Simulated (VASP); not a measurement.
A run of VASP 6.6.1 is set up as follows.

INCAR

```
PREC = Accurate
ENCUT = 520
EDIFF = 1E-6
ISMEAR = -1
SIGMA = 0.05
LREAL = False
LASPH = True
NELM = 100
ALGO = Fast
ISIF = 2
LWAVE = False
LCHARG = False
GGA = PE
NBANDS = 17
```

KPOINTS

```
regular mesh
0
Gamma
  7 7 4
```

Contents of POSCAR:

```
Ba
1.0
    3.6622185503     -2.5662678257      0.0000000000
    3.6622185503      2.5662678257      0.0000000000
    0.0000000000      0.0000000000      7.3310622593
Ba
2
Direct
    0.2532260300      0.7467739700      0.7500000000
    0.7467739700      0.2532260300      0.2500000000
```

Potentials or basis: VASP PAW PBE potentials, release 64 (Ba_sv).

Command:

```bash
$ cat potpaw_PBE.64/Ba_sv/POTCAR > POTCAR
$ mpirun -np 1 vasp_std > vasp.out
```

(1) Estimate the band gap on the k mesh.

(2) Estimate the pressure.

Answers

(1) zero (bands 10 and 11 overlap by 0.74 eV).

(2) -0.6 GPa.

Caveat: spin-orbit coupling is left out, which moves the levels of the heavy elements.

The PBE single point behind this (2 atoms in its input) took 53 s of wall time on one MPI rank of AMD EPYC 9R45 (Zen 5). The host was shared, so the time is rough.
